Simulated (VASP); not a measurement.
# WS2 (P6_3/mmc) in VASP: relaxation of the atoms with PBE

Aim: the relaxation of the atoms of WS2 with PBE.

All numbers are computed with VASP 6.6.1; they aren't measurements. Logs are shortened: lines on timing, memory, paths and dates and some standing lists are left out, and cuts for length are marked.

### 1 The cell of the first run

Symmetry: P6_3/mmc, No. 194, hexagonal system. Conventional cell: a = 3.180 Å, b = 3.180 Å, c = 12.500 Å, α = 90.00°, β = 90.00°, γ = 120.00°. Within 3.2 Å of W (site symmetry -6m2) lie 6 S at 2.41 Å and 6 W at 3.18 Å. S (site symmetry 3m) has 3 W at 2.41 Å and 7 S at 3.12 to 3.18 Å within 3.2 Å.

### 2 Relaxation of the atoms, PBE

Contents of INCAR:

```
SYSTEM = WS2
ALGO = Normal
EDIFF = 1E-7
EDIFFG = -0.001
ENCUT = 520
GGA = PE
IBRION = 2
ISIF = 2
ISMEAR = 0
LASPH = .TRUE.
LCHARG = .FALSE.
LREAL = .FALSE.
LWAVE = .FALSE.
NELM = 60
NSW = 60
PREC = Accurate
SIGMA = 0.01
```

Contents of KPOINTS:

```
k-points
0
G
  12 12 3
  0 0 0
```

Contents of POSCAR:

```
WS2
1.0
    3.1800000000      0.0000000000      0.0000000000
   -1.5900000000      2.7539607840      0.0000000000
    0.0000000000      0.0000000000     12.5000000000
W S
2 4
Direct
    0.3333333333      0.6666666667      0.2500000000
    0.6666666667      0.3333333333      0.7500000000
    0.3333333333      0.6666666667      0.6250000000
    0.6666666667      0.3333333333      0.1250000000
    0.3333333333      0.6666666667      0.8750000000
    0.6666666667      0.3333333333      0.3750000000
```

Potentials or basis: VASP PAW PBE potentials, release 64 (W_sv, S).

Run with:

```
$ cat potpaw_PBE.64/W_sv/POTCAR potpaw_PBE.64/S/POTCAR > POTCAR
$ mpirun -np 1 vasp_std > vasp.out
```

OUTCAR:

```text
SYSTEM = WS2
   EDIFF = 1E-7
   EDIFFG = -0.001
   ENCUT = 520
   GGA = PE
   IBRION = 2
   ISIF = 2
   ISMEAR = 0
   LASPH = .TRUE.
   LREAL = .FALSE.
   NELM = 60
   NSW = 60
   PREC = Accurate

 ion  position               nearest neighbor table
   1  0.333  0.667  0.250-   4 2.41   6 2.41   4 2.41   6 2.41   4 2.41   6 2.41
   2  0.667  0.333  0.750-   3 2.41   5 2.41   3 2.41   5 2.41   3 2.41   5 2.41
   3  0.333  0.667  0.625-   2 2.41   2 2.41   2 2.41
   4  0.667  0.333  0.125-   1 2.41   1 2.41   1 2.41
   5  0.333  0.667  0.875-   2 2.41   2 2.41   2 2.41
   6  0.667  0.333  0.375-   1 2.41   1 2.41   1 2.41

  LATTYP: Found a hexagonal cell.
 ALAT       =     3.1800000000
 C/A-ratio  =     3.9308176101

  Lattice vectors:

 A1 = (   3.1800000000,   0.0000000000,   0.0000000000)
 A2 = (  -1.5900000000,   2.7539607840,   0.0000000000)
 A3 = (   0.0000000000,   0.0000000000,  12.5000000000)

Analysis of symmetry for initial positions (statically):
=====================================================================
 Subroutine PRICEL returns:
 Original cell was already a primitive cell.

 Routine SETGRP: Setting up the symmetry group for a
 hexagonal supercell.

 Subroutine GETGRP returns: Found 24 space group operations
 (whereof 12 operations were pure point group operations)
 out of a pool of 24 trial point group operations.

The static configuration has the point symmetry D_3d.
 The point group associated with its full space group is D_6h.

Analysis of symmetry for dynamics (positions and initial velocities):
=====================================================================
 Subroutine PRICEL returns:
 Original cell was already a primitive cell.

 Routine SETGRP: Setting up the symmetry group for a
 hexagonal supercell.

 Subroutine GETGRP returns: Found 24 space group operations
 (whereof 12 operations were pure point group operations)
 out of a pool of 24 trial point group operations.

The dynamic configuration has the point symmetry D_3d.
 The point group associated with its full space group is D_6h.

 Subroutine INISYM returns: Found 24 space group operations
 (whereof 12 operations are pure point group operations),
 and found     1 'primitive' translations

----------------------------------------------------------------------------------------

                                     Primitive cell

  volume of cell :     109.4699

[... 98 lines left out ...]
   EDIFFG = -.1E-02   stopping-criterion for IOM
   NSW    =     60    number of steps for IOM
   IBRION =      2    ionic relax: 0-MD 1-quasi-New 2-CG
   NFREE  =      1    steps in history (QN), initial steepest desc. (CG)
   ISIF   =      2    stress and relaxation
   ISYM   =      2    0-nonsym 1-usesym 2-fastsym
   POTIM  = 0.5000    time-step for ionic-motion
   TEBEG  =    0.0;   TEEND  =   0.0 temperature during run
   PSTRESS=    0.0 pullay stress
   NELECT =      52.0000    total number of electrons
   NUPDOWN=      -1.0000    fix difference up-down
   EMIN   =  10.00;   EMAX   =-10.00  energy-range for DOS
   EFERMI =   0.00;   METHOD = LEGACY
   ISMEAR =     0;   SIGMA  =   0.01  broadening in eV -4-tet -1-fermi 0-gaus
   EFERMI_NEDOS =   21; number of points for ismear=-14 and -15
   IALGO  =     38    algorithm
   IMIX   =      4    mixing-type and parameters
     AMIX     =   0.40;   BMIX     =  1.00
     AMIX_MAG =   1.60;   BMIX_MAG =  1.00
  volume/ion in A,a.u.               =      18.24       123.12
  Fermi-wavevector in a.u.,A,eV,Ry     =   1.277353  2.413847 22.199688  1.631631
  Thomas-Fermi vector in A             =   2.409958
   LORBIT       =      0    0 simple, 1 ext, 2 COOP (PROOUT), +10 PAW based schemes
   GGA     = PE    functional components
   LHFCALC =     F    Hartree Fock is set to
   AEXX    =    0.0000 exact exchange contribution
   IVDW    =     0    specifies the selected vdW correction
   LEPSILON=     F    determine dielectric tensor
   LRPA    =     F    only Hartree local field effects (RPA)
 conjugate gradient relaxation of ions
 non-spin polarized calculation
 Gauss-broadening in eV      SIGMA  =   0.01
  energy-cutoff  :      520.00
  volume of cell :      109.47
 maximum number of plane-waves:      2976
 NGX is ok and might be reduce to    24
   NGX = 11   NGY = 11   NGZ = 47

--------------------------------------- Ionic step        1  -------------------------------------------

 number of electron      52.0000006 magnetization

 Free energy of the ion-electron system (eV)
  ---------------------------------------------------
  ext. energy  EPLUGINS =         0.00000000
  ---------------------------------------------------
  free energy    TOTEN  =       -47.28103109 eV

  energy without entropy =      -47.28103109  energy(sigma->0) =      -47.28103109

------------------------ aborting loop because EDIFF is reached ----------------------------------------

  FORCE on cell =-STRESS in cart. coord.  units (eV):
  Direction    XX          YY          ZZ          XY          YZ          ZX
  --------------------------------------------------------------------------------------
  -------------------------------------------------------------------------------------
  Total        1.1074243      1.1074243      2.3569478      0.0000000      0.0000000      0.0000000
  in kB       16.2080114     16.2080114     34.4957554      0.0000000      0.0000000      0.0000000
  external PRESSURE =      22.3039261 kB  Pullay stress =       0.0000000 kB
[... 67 lines left out ...]
--------------------------------------- Ionic step        3  -------------------------------------------

 number of electron      52.0000006 magnetization

 Free energy of the ion-electron system (eV)
  ---------------------------------------------------
  ext. energy  EPLUGINS =         0.00000000
  ---------------------------------------------------
  free energy    TOTEN  =       -47.28272954 eV

  energy without entropy =      -47.28272954  energy(sigma->0) =      -47.28272954

 E-fermi :   7.3250     XC(G=0): -10.7817

 val. band max:        7.1026007768   @ k =   0.0000   0.0000   0.0000
 cond. band min:       8.1584674794   @ k =   0.1667   0.1667   0.0000
 fundamental gap:      1.0558667026
 Fermi energy:         7.3250371163

 k-point     1 :       0.0000    0.0000    0.0000
  band No.  band energies     occupation
      1     -67.5209      2.00000
      2     -67.5209      2.00000
      3     -31.7573      2.00000
      4     -31.7573      2.00000
      5     -31.6066      2.00000
      6     -31.6066      2.00000
[... 805 lines left out ...]
     30       9.2790      0.00000
     31      10.1306      0.00000

 [... further k-points ...]
[... 5 lines left out ...]
  --------------------------------------------------------------------------------------
  -------------------------------------------------------------------------------------
  Total        0.8179009      0.8179009      1.5879724      0.0000000     -0.0000000      0.0000000
  in kB       11.9706134     11.9706134     23.2412055      0.0000000     -0.0000000      0.0000000
  external PRESSURE =      15.7274774 kB  Pullay stress =       0.0000000 kB
[... 21 lines left out ...]
  FREE ENERGIE OF THE ION-ELECTRON SYSTEM (eV)
  ---------------------------------------------------
  free  energy   TOTEN  =       -47.2827295364 eV

  energy  without entropy=      -47.2827295364  energy(sigma->0) =      -47.28272954

 reached required accuracy - stopping structural energy minimisation
```

CONTCAR:

```text
WS2
   1.00000000000000
     3.1800000000000002    0.0000000000000000    0.0000000000000000
    -1.5900000000000001    2.7539607840000002    0.0000000000000000
     0.0000000000000000    0.0000000000000000   12.5000000000000000
  W               S
     2     4
Direct
     0.3333333332999970    0.6666666667000030    0.2500000000000000
     0.6666666667000030    0.3333333332999970    0.7500000000000000
     0.3333333332999970    0.6666666667000030    0.6244797168245578
     0.6666666667000030    0.3333333332999970    0.1244797168245578
     0.3333333332999970    0.6666666667000030    0.8755202831754422
     0.6666666667000030    0.3333333332999970    0.3755202831754422

  0.00000000E+00  0.00000000E+00  0.00000000E+00
  0.00000000E+00  0.00000000E+00  0.00000000E+00
  0.00000000E+00  0.00000000E+00  0.00000000E+00
  0.00000000E+00  0.00000000E+00  0.00000000E+00
  0.00000000E+00  0.00000000E+00  0.00000000E+00
  0.00000000E+00  0.00000000E+00  0.00000000E+00
```

It took 2.6 min on 1 thread of Intel Xeon Platinum 8488C (Sapphire Rapids), shared host; peak memory 0.28 GiB.

Results:

```
Free energy               : -47.2827 eV
Energy gained by relaxing : 0.3 meV/atom
Ionic steps               : 3
Pressure after relaxing   : 1.6 GPa
Band gap on the k mesh    : 1.06 eV (least direct gap 1.76 eV)
```

Stress tensor (GPa, compression positive):
```
1.20 0.00 0.00
0.00 1.20 0.00
0.00 0.00 2.32
```

The path:
| step | energy change (eV) | largest force (eV/Å) | pressure (GPa) |
| --- | --- | --- | --- |
| 1 | 0.0000 | 0.1325 | 2.23 |
| 2 | -0.0017 | 0.0021 | 1.59 |
| 3 | -0.0017 | 0.0000 | 1.57 |

Final structure:
```
W S
1.0
     3.18000    0.00000    0.00000
    -1.59000    2.75396    0.00000
     0.00000    0.00000   12.50000
W S
2 4
Cartesian
  0.0000 1.8360 3.1250
  1.5900 0.9180 9.3750
  0.0000 1.8360 7.8060
  1.5900 0.9180 1.5560
  0.0000 1.8360 10.9440
  1.5900 0.9180 4.6940
```

Caveat: spin-orbit coupling is left out, which moves the levels of the heavy elements; this functional lacks dispersion, which binds layers or chains, so the pressure and a relaxed spacing across them are unreliable. A hybrid or GW would open this gap; PBE tends to underestimate it.
